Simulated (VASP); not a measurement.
Set up this calculation in VASP 6.6.1, as the native input.

```
Task                   : single point
Functional             : PBE
Potentials or basis    : VASP PAW PBE potentials, release 64 (Ba_sv, Ga_d, Si, Cl)
Cutoff                 : 500 eV
k mesh                 : 4 × 4 × 3
Occupations            : gaussian, width 0.15 eV
Spin                   : no spin polarisation
Dipole correction      : no
Further INCAR settings : ALGO = Normal; EDIFF = 1e-06; NBANDS = 25
```

The structure of BaGaSiCl lies in POSCAR:

```
BaGaSiCl
1.0
    4.3186773454      0.0000000000      0.0000000000
   -2.1593386727      3.7400842918      0.0000000000
    0.0000000000      0.0000000000      7.4694032590
Ba Ga Si Cl
1 1 1 1
Direct
    0.3333333333      0.6666666667      0.1166561662
    0.0000000000      0.0000000000      0.4814039002
    0.6666666667      0.3333333333      0.4202150458
    0.0000000000      0.0000000000      0.8803249079
```

The cell was generated, and may not be a known phase.

One way to write it, as run:

INCAR

```
SYSTEM = BaGaSiCl
PREC = Accurate
ENCUT = 500
EDIFF = 1E-6
ISMEAR = 0
SIGMA = 0.15
LREAL = .False.
LASPH = .True.
NELM = 120
ALGO = Normal
ISIF = 2
LWAVE = .False.
LCHARG = .False.
GGA = PE
NBANDS = 25
GGA_COMPAT = .False.
```

KPOINTS

```
Automatic mesh
0
Gamma
  4 4 3
  0 0 0
```

Potentials or basis: VASP PAW PBE potentials, release 64 (Ba_sv, Ga_d, Si, Cl).

Run with:

```console
$ cat potpaw_PBE.64/Ba_sv/POTCAR potpaw_PBE.64/Ga_d/POTCAR potpaw_PBE.64/Si/POTCAR potpaw_PBE.64/Cl/POTCAR > POTCAR
$ mpirun -np 1 vasp_std > vasp.out
```

Results of the run:

- Pressure: 0.5 GPa
- Largest force: 0.056 eV/Å
- Band gap on the k mesh: 0.60 eV (least direct gap 0.80 eV)

Caveat: semilocal functionals underestimate gaps, and a narrow one can read as zero; spin-orbit coupling is left out, which moves the levels of the heavy elements.

Run time: 37 s on 1 thread of AMD EPYC 7R13, on a shared host, peak memory 0.24 GiB.
